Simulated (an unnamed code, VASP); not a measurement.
## Two plane-wave programs on Si3N4

```
Si N
1.0
     7.76639    0.00000    0.00000
    -3.88320    6.72589    0.00000
     0.00000    0.00000    2.97054
Si N
6 8
Direct
  0.17405 0.76794 0.25000
  0.40611 0.17405 0.75000
  0.23206 0.40611 0.25000
  0.82595 0.23206 0.75000
  0.59389 0.82595 0.25000
  0.76794 0.59389 0.75000
  0.33333 0.66667 0.25000
  0.66667 0.33333 0.75000
  0.32979 0.03000 0.25000
  0.29979 0.32979 0.75000
  0.97000 0.29979 0.25000
  0.67021 0.97000 0.75000
  0.70021 0.67021 0.25000
  0.03000 0.70021 0.75000
```

Change from the starting cell: volume scaled by 1.06, ions relaxed.

Alike in both runs: task relaxation of the atoms; functional PBE; k mesh 4 × 4 × 9; occupations fermi-dirac, width 0.02 eV; no spin polarisation.

|  | VASP | unnamed code |
| --- | --- | --- |
| version | VASP 6.6.1 | unnamed code |
| potentials or method | VASP PAW PBE potentials, release 64 (Si, N) | plane-wave PAW, scalar-relativistic |
| plane-wave cutoff (eV) | 520 | 420 |
| valence electrons in the cell | 64 | 64 |

|  | VASP | unnamed code | unnamed code less VASP |
| --- | --- | --- | --- |
| gap on the k mesh at the Fermi level, each at its own relaxed structure (eV) | 4.07 | 4.08 | +0.011 |

The unnamed code's warnings: stress scf threshold loose.

Run times:

- unnamed code: 10 s of wall time on 4 threads of an Arm Neoverse V1, started by `dft run input.yaml --threads 4 --pin off --max-ram 8192MiB --backend cpu --events-out ev --progress --plain --runs-dir out`.

Each run was timed once on a host shared with other jobs, which can slow it. The unnamed code's time covers its whole relaxation, of 4 steps. The unnamed code was a development build. These times show the scale of the cost.
